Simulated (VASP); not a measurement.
Here is a VASP 6.6.1 calculation.

The input INCAR:

```
SYSTEM = Na11S7
  PREC = Accurate
  ENCUT = 400
  EDIFF = 1E-6
  ISMEAR = 0
  SIGMA = 0.01
  LREAL = .FALSE.
  LASPH = .TRUE.
  NELM = 200
  ALGO = Normal
  ISIF = 2
  LWAVE = .FALSE.
  LCHARG = .TRUE.
  ISPIN = 2
  MAGMOM = 0.091 0.091 0.091 0.091 0 0 0.091 0 0 0 0 0 0.091 0.091 0.091 0.091 0.091 0.091
  LORBIT = 11
  GGA = PE
  LELF = .TRUE.
  LVHAR = .TRUE.
  NBANDS = 78
  GGA_COMPAT = .FALSE.
```

The input KPOINTS:

```
Automatic mesh
0
G
  3 3 3
  0 0 0
```

Contents of POSCAR:

```
Na11S7
1.0
   -6.5672503468     -3.2836251734     -3.2836251734
   -3.2836251734     -6.5672503468      3.2836251734
   -6.5672503468      3.2836251734      3.2836251734
S Na
7 11
Direct
    0.2444113164      0.6666666667      0.2774548427
    0.7028567175      0.6666666667     -0.0263307301
    0.3407353129      0.3013428629     -0.0240284297
   -0.0245884908      0.0319904704     -0.0240284297
    0.8334562448      0.3397184160      0.4795303040
    0.5065079942      0.9936149173      0.4795303040
    0.1560351967      0.6666666667      0.5520824375
    0.9647005026      0.3314756556      0.0990059527
    0.6295094916      0.0018576777      0.0990059527
    0.4770810896      0.3017162522      0.6190744253
    0.1121306751      1.0316170811      0.6190744253
    0.7888870662      0.6666666667      0.6135537397
    0.5626647808      0.6666666667      0.3431556964
    0.2220499402      0.3216886184      0.3398178139
    0.8770718919      0.0116447150      0.3398178139
    0.6668482764      0.3683078249      0.8852619577
    0.3684894346     -0.0349744915      0.8852619577
    0.0711525593      0.6666666667      0.9427599659
```

Potentials or basis: VASP PAW PBE potentials, release 64 (S, Na_pv).

Command:

```sh
$ cat potpaw_PBE.64/S/POTCAR potpaw_PBE.64/Na_pv/POTCAR > POTCAR
$ mpirun -np 1 vasp_std > vasp.out
```

(1) Predict the site moments.

(2) What does it give for the band gap on the k mesh?

(3) Estimate the net moment.

Results:

(1) S +0.21, +0.12, +0.06, +0.00, +0.14 (each value once); Na -0.00, +0.00 (each value once) μB.

(2) zero (filled and empty bands overlap).

(3) 1.00 μB per cell.

The PBE single point behind this (18 atoms in its input) took 21 min on one MPI rank of virtual AMD Turin. The host was shared with other jobs, which can slow a run.
